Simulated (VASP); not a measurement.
# Ta3AlN4 (P4/mmm) in VASP: notebook

Ta3AlN4 is run at these levels: PBE; tasks: single point, relaxation of cell and atoms.

Everything below comes from runs of VASP 6.6.1. Logs are shortened: lines on timing, memory, paths and dates and some standing lists are left out, and cuts for length are marked.

### 1 The cell of the first run

Symmetry: P4/mmm, No. 123, tetragonal system. Conventional cell: a = 3.357 Å, b = 3.357 Å, c = 9.496 Å, α = 90.00°, β = 90.00°, γ = 90.00°. Within 3.1 Å of Ta (site symmetry 4mm) lie 6 N at 2.37 Å. Within 3.1 Å of Ta (site symmetry 4/mmm) lie 6 N at 2.37 Å. Within 3.1 Å of Al (site symmetry 4/mmm) lie 6 N at 2.37 Å. Within 3.1 Å of N (site symmetry 4/mmm) lie 6 Ta at 2.37 Å. N (site symmetry 4mm) has 5 Ta at 2.37 Å and 1 Al at 2.37 Å within 3.1 Å. Within 3.1 Å of N (site symmetry 4/mmm) lie 4 Al at 2.37 Å and 2 Ta at 2.37 Å.

### 2 Single point, PBE, collinear spin

Contents of INCAR:

```
SYSTEM = Ta3AlN4
  ALGO = Normal
  EDIFF = 1E-6
  ENCUT = 520
  GGA = PE
  ISIF = 2
  ISMEAR = 0
  ISPIN = 2
  LASPH = .True.
  LCHARG = .False.
  LMAXMIX = 4
  LORBIT = 11
  LREAL = .False.
  LWAVE = .False.
  MAGMOM = 1 1 1 0 0 0 0 0
  NBANDS = 42
  NELM = 150
  PREC = Accurate
  SIGMA = 0.1
```

Contents of KPOINTS:

```
k-points
0
Gamma
  6 6 2
  0 0 0
```

Contents of POSCAR:

```
Ta3AlN4
1.0
    3.3573092400      0.0000000000      0.0000000000
    0.0000000000      3.3573092400      0.0000000000
    0.0000000000      0.0000000000      9.4959045300
Ta Al N
3 1 4
Direct
    0.0000000000      0.0000000000      0.7500000000
    0.5000000000      0.5000000000      0.0000000000
    0.0000000000      0.0000000000      0.2500000000
    0.5000000000      0.5000000000      0.5000000000
    0.0000000000      0.0000000000      0.0000000000
    0.5000000000      0.5000000000      0.2500000000
    0.0000000000      0.0000000000      0.5000000000
    0.5000000000      0.5000000000      0.7500000000
```

Potentials or basis: VASP PAW PBE potentials, release 64 (Ta_pv, Al, N).

Started as:

```bash
cat potpaw_PBE.64/Ta_pv/POTCAR potpaw_PBE.64/Al/POTCAR potpaw_PBE.64/N/POTCAR > POTCAR
mpirun -np 1 vasp_std > vasp.out
```

OUTCAR:

```text
SYSTEM = Ta3AlN4
   EDIFF = 1E-6
   ENCUT = 520
   GGA = PE
   ISIF = 2
   ISMEAR = 0
   ISPIN = 2
   LASPH = .True.
   LORBIT = 11
   LREAL = .False.
   NELM = 150
   PREC = Accurate

 ion  position               nearest neighbor table
   1  0.000  0.000  0.750-   8 2.37   8 2.37   8 2.37   8 2.37   5 2.37   7 2.37   4 3.36   4 3.36
                             2 3.36   4 3.36   2 3.36   2 3.36   4 3.36   2 3.36
   2  0.500  0.500  0.000-   5 2.37   5 2.37   5 2.37   5 2.37   8 2.37   6 2.37   3 3.36   3 3.36
                             1 3.36   3 3.36   1 3.36   1 3.36   3 3.36   1 3.36
   3  0.000  0.000  0.250-   6 2.37   6 2.37   6 2.37   6 2.37   7 2.37   5 2.37   4 3.36   4 3.36
                             2 3.36   4 3.36   2 3.36   2 3.36   4 3.36   2 3.36
   4  0.500  0.500  0.500-   7 2.37   7 2.37   7 2.37   7 2.37   8 2.37   6 2.37   3 3.36   3 3.36
                             1 3.36   3 3.36   1 3.36   1 3.36   3 3.36   1 3.36
   5  0.000  0.000  0.000-   2 2.37   2 2.37   2 2.37   2 2.37   3 2.37   1 2.37
   6  0.500  0.500  0.250-   3 2.37   3 2.37   3 2.37   3 2.37   4 2.37   2 2.37
   7  0.000  0.000  0.500-   4 2.37   4 2.37   4 2.37   4 2.37   1 2.37   3 2.37
   8  0.500  0.500  0.750-   1 2.37   1 2.37   1 2.37   1 2.37   4 2.37   2 2.37

  LATTYP: Found a simple tetragonal cell.
 ALAT       =     3.3573092400
 C/A-ratio  =     2.8284271276

  Lattice vectors:

 A1 = (   3.3573092400,   0.0000000000,   0.0000000000)
 A2 = (   0.0000000000,   3.3573092400,   0.0000000000)
 A3 = (   0.0000000000,   0.0000000000,   9.4959045300)

Analysis of symmetry for initial positions (statically):
=====================================================================
 Subroutine PRICEL returns:
 Original cell was already a primitive cell.

 Routine SETGRP: Setting up the symmetry group for a
 simple tetragonal supercell.

 Subroutine GETGRP returns: Found 16 space group operations
 (whereof 16 operations were pure point group operations)
 out of a pool of 16 trial point group operations.

The static configuration has the point symmetry D_4h.

Analysis of symmetry for dynamics (positions and initial velocities):
=====================================================================
 Subroutine PRICEL returns:
 Original cell was already a primitive cell.

 Routine SETGRP: Setting up the symmetry group for a
 simple tetragonal supercell.

 Subroutine GETGRP returns: Found 16 space group operations
 (whereof 16 operations were pure point group operations)
 out of a pool of 16 trial point group operations.

The dynamic configuration has the point symmetry D_4h.

Analysis of structural, dynamic, and magnetic symmetry:
[... 163 lines left out ...]
  free energy    TOTEN  =       -75.12138383 eV

  energy without entropy =      -75.09624480  energy(sigma->0) =      -75.10881432

 E-fermi :   7.0306     XC(G=0): -11.7214

 val. band max:        7.0217928027   @ k =   0.1667   0.1667   0.5000
 cond. band min:       7.0457205356   @ k =   0.3333   0.3333   0.5000
 fundamental gap:      0.0239277329
 Fermi energy:         7.0306444778

 spin component 1

 k-point     1 :       0.0000    0.0000    0.0000
  band No.  band energies     occupation
      1     -29.4069      1.00000
      2     -29.3345      1.00000
      3     -29.2769      1.00000
      4     -29.2769      1.00000
      5     -29.2415      1.00000
      6     -29.2415      1.00000
[... 849 lines left out ...]
     39       9.8100      0.00000
     40       9.8787      0.00000
 Fermi energy:         7.0306444778

 spin component 2

 k-point     1 :       0.0000    0.0000    0.0000
  band No.  band energies     occupation
      1     -29.4067      1.00000
      2     -29.3340      1.00000
      3     -29.2767      1.00000
      4     -29.2767      1.00000
      5     -29.2411      1.00000
      6     -29.2411      1.00000
[... 849 lines left out ...]
     39       9.8104      0.00000
     40       9.8789      0.00000
 [bands above 40 left out]

------------------------ aborting loop because EDIFF is reached ----------------------------------------

  FORCE on cell =-STRESS in cart. coord.  units (eV):
  Direction    XX          YY          ZZ          XY          YZ          ZX
  --------------------------------------------------------------------------------------
  -------------------------------------------------------------------------------------
  Total      -28.6416175    -28.6416175    -25.8486715      0.0000000      0.0000000      0.0000000
  in kB     -428.7351504   -428.7351504   -386.9276614      0.0000000      0.0000000      0.0000000
  external PRESSURE =    -414.7993207 kB  Pullay stress =       0.0000000 kB

 VOLUME and BASIS-vectors are now :
 -----------------------------------------------------------------------------
  energy-cutoff  :      520.00
  volume of cell :      107.03
      direct lattice vectors                 reciprocal lattice vectors
     3.357309240  0.000000000  0.000000000     0.297857578  0.000000000  0.000000000
     0.000000000  3.357309240  0.000000000     0.000000000  0.297857578  0.000000000
     0.000000000  0.000000000  9.495904530     0.000000000  0.000000000  0.105308557

 POSITION                                       TOTAL-FORCE (eV/Angst)
 -----------------------------------------------------------------------------------
      0.00000      0.00000      7.12193         0.000000     -0.000000      0.884680
      1.67865      1.67865      0.00000         0.000000     -0.000000     -0.000000
      0.00000      0.00000      2.37398         0.000000     -0.000000     -0.884680
      1.67865      1.67865      4.74795         0.000000     -0.000000     -0.000000
      0.00000      0.00000      0.00000         0.000000     -0.000000     -0.000000
      1.67865      1.67865      2.37398        -0.000000      0.000000      0.605190
      0.00000      0.00000      4.74795         0.000000     -0.000000     -0.000000
      1.67865      1.67865      7.12193         0.000000      0.000000     -0.605190
 -----------------------------------------------------------------------------------
    total drift:                               -0.000000      0.000000     -0.000000

  FREE ENERGIE OF THE ION-ELECTRON SYSTEM (eV)
  ---------------------------------------------------
  free  energy   TOTEN  =       -75.1213838264 eV

  energy  without entropy=      -75.0962448040  energy(sigma->0) =      -75.10881432

 total charge

# of ion       s       p       d       tot
------------------------------------------
    1        0.234   6.119   2.154   8.506
    2        0.229   6.118   2.198   8.546
    3        0.234   6.119   2.154   8.506
    4        0.381   0.215   0.000   0.597
    5        1.225   2.370   0.000   3.594
    6        1.236   2.353   0.000   3.589
    7        1.262   2.292   0.000   3.554
    8        1.236   2.353   0.000   3.589
--------------------------------------------------
tot          6.037  27.938   6.506  40.482

 magnetization (x)

# of ion       s       p       d       tot
------------------------------------------
    1        0.000   0.000   0.000   0.000
    2       -0.000  -0.000  -0.000  -0.000
    3        0.000   0.000   0.000   0.000
    4        0.000   0.000   0.000   0.000
    5        0.000   0.000   0.000   0.000
    6        0.000  -0.000   0.000  -0.000
    7        0.000  -0.000   0.000  -0.000
    8        0.000  -0.000   0.000  -0.000
--------------------------------------------------
tot          0.000  -0.000   0.001   0.001
```

Run time: 5.3 min. Hardware: 1 thread of Intel Xeon Platinum 8259CL at 2.50GHz (Skylake/Cascade Lake), shared host; peak memory 0.34 GiB.

Results:

```yaml
Free_energy: -75.1214 eV
Pressure: -41.5 GPa
Largest_force: 0.885 eV/Å
Band_gap_on_the_k_mesh: zero (filled and empty bands overlap)
Net_moment: 0.00 μB per cell
Valence_electrons_inside_the_program's_atomic_spheres: Ta 8.51, 8.55 (each value once); Al 0.60; N 3.59, 3.55 (each value once)
```

Forces on the atoms (eV/Å):
```
Ta   0.000  0.000  0.885
Ta   0.000  0.000  0.000
Ta   0.000  0.000 -0.885
Al   0.000  0.000  0.000
N    0.000  0.000  0.000
N    0.000  0.000  0.605
N    0.000  0.000  0.000
N    0.000  0.000 -0.605
```

Stress tensor (GPa, compression positive):
```
-42.87   0.00   0.00
  0.00 -42.87   0.00
  0.00   0.00 -38.69
```

Levels at points of the mesh, in eV from the Fermi level:
Spin up:
| k point | band 26 | band 27 | band 28 | band 29 | band 30 | band 31 |
| --- | --- | --- | --- | --- | --- | --- |
| (0.00, 0.00, 0.00) | -2.88 | -2.82 | -2.04 | -1.31 | -0.84 | -0.84 |
| (0.50, 0.00, 0.00) | 0.40 | 0.66 | 0.78 | 0.86 | 1.18 | 1.22 |
| (0.50, 0.50, 0.00) | -3.07 | -3.07 | -0.57 | 0.05 | 0.05 | 1.21 |
| (0.00, 0.00, 0.50) | -3.26 | -2.97 | -2.00 | -0.41 | -0.34 | -0.34 |
| (0.50, 0.00, 0.50) | 0.42 | 0.50 | 0.65 | 0.77 | 0.88 | 0.96 |
| (0.50, 0.50, 0.50) | -2.07 | -2.07 | -1.04 | -1.04 | 0.20 | 1.81 |
Spin down:
| k point | band 24 | band 25 | band 26 | band 27 | band 28 | band 29 | band 30 | band 31 | band 32 | band 33 |
| --- | --- | --- | --- | --- | --- | --- | --- | --- | --- | --- |
| (0.00, 0.00, 0.00) | -2.91 | -2.88 | -2.88 | -2.82 | -2.04 | -1.31 | -0.84 | -0.84 | 0.20 | 0.29 |
| (0.50, 0.00, 0.00) | -4.46 | -3.14 | 0.40 | 0.66 | 0.78 | 0.86 | 1.18 | 1.22 | 1.24 | 1.36 |
| (0.50, 0.50, 0.00) | -3.91 | -3.56 | -3.07 | -3.07 | -0.57 | 0.05 | 0.05 | 1.21 | 1.21 | 1.64 |
| (0.00, 0.00, 0.50) | -3.41 | -3.26 | -3.26 | -2.97 | -2.00 | -0.41 | -0.34 | -0.34 | 0.21 | 0.21 |
| (0.50, 0.00, 0.50) | -4.10 | -3.17 | 0.42 | 0.50 | 0.65 | 0.77 | 0.89 | 0.96 | 1.25 | 1.30 |
| (0.50, 0.50, 0.50) | -4.51 | -4.49 | -2.07 | -2.07 | -1.04 | -1.04 | 0.20 | 1.81 | 1.81 | 2.08 |

Caveat: the cell stands under tension; spin-orbit coupling is left out, which moves the levels of the heavy elements.

(Continued in part 2 of 2.)

The gap in the log of VASP goes by the Fermi energy; the results here count the filled bands.